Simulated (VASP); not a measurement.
**F: relaxation of cell and atoms with LDA**

F:

```
F
1.0
     0.00000    1.86626    1.86626
     1.86626    0.00000    1.86626
     1.86626    1.86626    0.00000
F
1
Direct
  0.00000 0.00000 0.00000
```

```yaml
Program: VASP 6.6.1
Task: relaxation of cell and atoms
Functional: LDA
Potentials_or_basis: VASP PAW LDA potentials, release 64 (F)
Cutoff: 600 eV
k_mesh: 18 × 18 × 18
Occupations: fermi-dirac, width 0.05 eV
Spin: no spin polarisation
Dipole_correction: no
Further_INCAR_settings: ALGO = Normal; EDIFF = 1e-07; IBRION = 2; EDIFFG = -0.005; NSW = 60; ISIF = 3
```

- Relaxed volume: 8.38 Å³/atom
- Relaxed cell: a = 2.279 Å, b = 2.279 Å, c = 2.279 Å, α = 60.00°, β = 60.00°, γ = 60.00°
- Space group after relaxing (to 0.1 Å): Fm-3m (No. 225)
- Energy gained by relaxing: 329.4 meV/atom
- Ionic steps: 9
- Pressure after relaxing: -0.1 GPa
- Band gap on the k mesh: zero (an odd number of electrons rules out a gap without spin polarisation)

Step by step:
```
step  energy change (eV)  largest force (eV/Å)  pressure (GPa)  volume (Å³)
   1              0.0000                0.0000          -13.62        13.00
   2             -0.1728                0.0000          -13.91        11.03
   3             -0.0419                0.0000           59.41         6.33
   4             -0.2913                0.0000           -9.59         9.49
   5             -0.3183                0.0000            7.60         7.87
   6             -0.3289                0.0000           -1.45         8.49
   7             -0.3294                0.0000           -0.15         8.38
   8             -0.3292                0.0000            0.87         8.30
   9             -0.3294                0.0000           -0.06         8.38
```

Final structure:
```cif
data_structure
_symmetry_space_group_name_H-M 'P 1'
_symmetry_Int_Tables_number 1
_cell_length_a 2.2795
_cell_length_b 2.2795
_cell_length_c 2.2795
_cell_angle_alpha 60.000
_cell_angle_beta 60.000
_cell_angle_gamma 60.000
_cell_volume 8.38
loop_
_atom_site_label
_atom_site_type_symbol
_atom_site_fract_x
_atom_site_fract_y
_atom_site_fract_z
_atom_site_occupancy
F1 F 0.00000 0.00000 0.00000 1
```

Levels at points of the mesh, in eV from the Fermi level:
```tsv
k point	band 2	band 3	band 4	band 5	band 6	band 7
(0.00, 0.00, 0.00)	0.73	0.73	0.73	15.27	37.11	37.11
(0.50, 0.00, 0.00)	-5.36	0.19	0.19	21.73	23.53	34.71
(0.50, 0.50, 0.00)	-4.59	-1.04	-1.04	19.02	24.68	27.60
```

It took 70 s on 1 thread of Intel(R) Xeon(R) Processor (Emerald Rapids), with other jobs on the host, peak memory 0.14 GiB.

Caveat: the volume moved by over 15 % at a fixed basis, so the end points are rough; the nearest neighbours stand farther apart than a usual bond; an odd number of electrons without spin polarisation forces a metal; a magnetic or distorted state may lie lower.
